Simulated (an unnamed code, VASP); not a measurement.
## Two plane-wave programs on Sn

```
Sn
1.0
    -1.72654    1.77555   -2.33834
    -1.72654   -1.77555    2.33834
     0.00000   11.25060    5.13024
Sn
4
Direct
  0.02518 0.97482 0.82060
  0.25360 0.74640 0.11723
  0.51079 0.48921 0.35168
  0.76799 0.23201 0.58614
```

Alike in both runs: task single point; functional PBEsol; k mesh 16 × 16 × 4; occupations gaussian, width 0.15 eV; no spin polarisation.

|  | VASP | unnamed code |
| --- | --- | --- |
| version | VASP 6.6.1 | unnamed code |
| potentials or method | VASP PAW PBE potentials, release 64 (Sn_d) | scalar-relativistic, plane waves, PAW |
| plane-wave cutoff (eV) | 520 | 420 |
| valence electrons in the cell | 56 | 56 |

```tsv
	VASP	unnamed code	unnamed code less VASP
gap on the k mesh at the Fermi level (eV)	none	none	-
pressure (GPa)	-4.6	-4.6	+0.06
traceless stress, the component that is largest in VASP (GPa)	0.20	0.20	0.000
rms of the force components (eV/Å)	0.052	0.053	+0.0001
```

VASP's potentials were made for PBE, not for PBEsol. Atom by atom the forces differ by 0.000 eV/Å (rms over components). A gap of «none» marks a metal or a gap that the smearing closes. The functional is the same, so the differences come from potentials, cutoffs and numerics.

Run times:

|  | VASP | unnamed code |
| --- | --- | --- |
| wall time | not given | 34 s |
| run on | 1 core | 2 threads |
| processor | Intel Xeon 8259CL | AMD EPYC 7R43 (Zen 3) |
| launch command | `mpirun -np 1 vasp_std > vasp.out` | `dft run input.yaml --threads 2 --pin off --max-ram 5120MiB --backend cpu --events-out ev --progress --plain --runs-dir out` |

Each run was timed once on a host shared with other jobs, which can slow it. A run may also have computed things that aren't shown. The unnamed code was a development build. These times show the scale of the cost.
